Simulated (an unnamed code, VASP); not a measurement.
# Ga3O2 in VASP and in the unnamed code

File INCAR:

```
SYSTEM = Ga3O2
PREC = Accurate ; ENCUT = 520
EDIFF = 1E-7 ; ISMEAR = 0
SIGMA = 0.1 ; LREAL = .FALSE.
LASPH = .TRUE. ; NELM = 150
ALGO = Normal ; ISIF = 2
LWAVE = .FALSE. ; LCHARG = .FALSE.
ISPIN = 2 ; MAGMOM = 0 0 0 1 1
LORBIT = 11 ; GGA = PE
NBANDS = 38
```

File KPOINTS:

```
Automatic mesh
0
G
  6 6 4
  0 0 0
```

POSCAR

```
Ga3O2
1.0
    3.6176793000      0.0000000000      0.0000000000
    0.0000000000      3.6176793000      0.0000000000
    0.0000000000      0.0000000000      6.6330169600
Ga O
3 2
Direct
    0.5000000000      0.5000000000      0.5000000000
    0.0000000000      0.0000000000      0.2436423800
    0.0000000000      0.0000000000      0.7563576200
    0.0000000000      0.5000000000      0.5000000000
    0.5000000000      0.0000000000      0.5000000000
```

Input for the unnamed code:

```yaml
crystal:
  lattice:
    - [3.6176793, 0.0, 0.0]
    - [0.0, 3.6176793, 0.0]
    - [0.0, 0.0, 6.63301696]
  atoms:
    - { symbol: Ga, position: [0.5, 0.5, 0.5] }
    - { symbol: Ga, position: [0.0, 0.0, 0.24364238] }
    - { symbol: Ga, position: [0.0, 0.0, 0.75635762] }
    - { symbol: O, position: [0.0, 0.5, 0.5], spin: 1.0 }
    - { symbol: O, position: [0.5, 0.0, 0.5], spin: 1.0 }
basis:
  ecutwfc: 420
kpoints:
  mp_grid: { grid: [6, 6, 4] }
hamiltonian:
  xc: pbe
scf:
  occupations: { method: gaussian, width: 0.1 }
  lower_state_search: "off"
output:
  forces: true
  stress: true
  eigenvalues: true
  populations: true
magnetization:
  spin_polarized: true
```

Alike in both runs: task single point; functional PBE; k mesh 6 × 6 × 4; occupations gaussian, width 0.1 eV; collinear spin.

```csv
,VASP,unnamed code
version,VASP 6.6.1,unnamed code
potentials or method,"VASP PAW PBE potentials, release 64 (Ga_d, O)","scalar-relativistic, plane waves, PAW"
plane-wave cutoff (eV),520,420
valence electrons in the cell,51,51
```

|  | VASP | unnamed code | unnamed code less VASP |
| --- | --- | --- | --- |
| gap on the k mesh at the Fermi level (eV) | none | none | - |
| pressure (GPa) | 13.9 | 13.6 | -0.21 |
| traceless stress, the component that is largest in VASP (GPa) | -7.58 | -7.43 | +0.157 |
| rms of the force components (eV/Å) | 0.479 | 0.471 | -0.0084 |
| net moment per atom (μB) | 0.04 | 0.04 | -0.003 |

Atom by atom the forces differ by 0.008 eV/Å (rms over components). A gap of «none» marks a metal or a gap that the smearing closes. The unnamed code's warnings: seeded moment not kept.

Cost of the runs:

- unnamed code: 35 s of wall time on 1 thread of an Intel Xeon Platinum 8259CL (Skylake/Cascade Lake), started by `dft run input.yaml --threads 1 --pin off --max-ram 2560MiB --backend cpu --events-out ev --progress --plain --runs-dir out`.

Each time is that of a single run on a host shared with other jobs, which can slow it. A time includes anything else that the run computed. The unnamed code was a development build.
